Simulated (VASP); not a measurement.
Ga16As15P (a cell with a defect), 32 atoms in the cell. The cell holds a defect, 32 atoms: a = 9.812 Å, b = 9.812 Å, c = 9.812 Å, α = 109.47°, β = 109.47°, γ = 109.47°. 

- Program: VASP 6.6.1
- Task: single point
- Functional: PBE
- Potentials or basis: VASP PAW PBE potentials, release 64 (Ga_d, As, P)
- Cutoff: 400 eV
- k mesh: 1 × 1 × 1, shifted
- Occupations: gaussian, width 0.01 eV
- Spin: no spin polarisation
- Dipole correction: no
- Further INCAR settings: LREAL = Auto; ALGO = Normal; EDIFF = 1e-06; NBANDS = 166

Potentials or basis: VASP PAW PBE potentials, release 64 (Ga_d, As, P).

The run is started by

```bash
$ cat potpaw_PBE.64/Ga_d/POTCAR potpaw_PBE.64/As/POTCAR potpaw_PBE.64/P/POTCAR > POTCAR
$ mpirun -np 1 vasp_std > vasp.out
```

Hardware: 1 thread of AMD EPYC 7R13 Processor (Zen 3), with other jobs on the host.

Problem. How long does it take, and how much memory?

Solution. It took 3.8 min on 1 thread of AMD EPYC 7R13 Processor (Zen 3), with other jobs on the host, peak memory 0.55 GiB. Counts: scf iterations 18, k points 1.
